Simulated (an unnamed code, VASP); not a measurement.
# Fe in VASP and in the unnamed code

```
Fe
1.0
    -2.88200    2.88200    2.88200
     1.44100   -1.44100    1.44100
     1.44100    1.44100   -1.44100
Fe
2
Direct
  0.00000 0.00000 0.00000
  0.50000 0.00000 0.00000
```

Change from the starting cell: moments +- scaled by 0.4, plain SCF.

Alike in both runs: task single point; functional PBE; k mesh 7 × 14 × 14; occupations fermi-dirac, width 0.05 eV; collinear spin.

```csv
,VASP,unnamed code
version,VASP 6.6.1,unnamed code
potentials or method,"VASP PAW PBE potentials, release 64 (Fe)","PAW, plane waves, scalar-relativistic"
plane-wave cutoff (eV),600,420
valence electrons in the cell,16,32
```

|  | VASP | unnamed code | unnamed code less VASP |
| --- | --- | --- | --- |
| pressure (GPa) | -9.6 | -9.9 | -0.25 |
| traceless stress, the component that is largest in VASP (GPa) | 6.10 | 6.16 | +0.059 |
| net moment per atom (μB) | 0.00 | 0.00 | 0.000 |
| size of the moment on the site where the two differ most (μB) | 2.13 | 2.09 | -0.039 |

Site moments also hang on the region over which each program counts them. VASP's potentials hold 16 valence electrons a cell and the unnamed code's 32, so a difference there can come from the potentials and not from the codes.
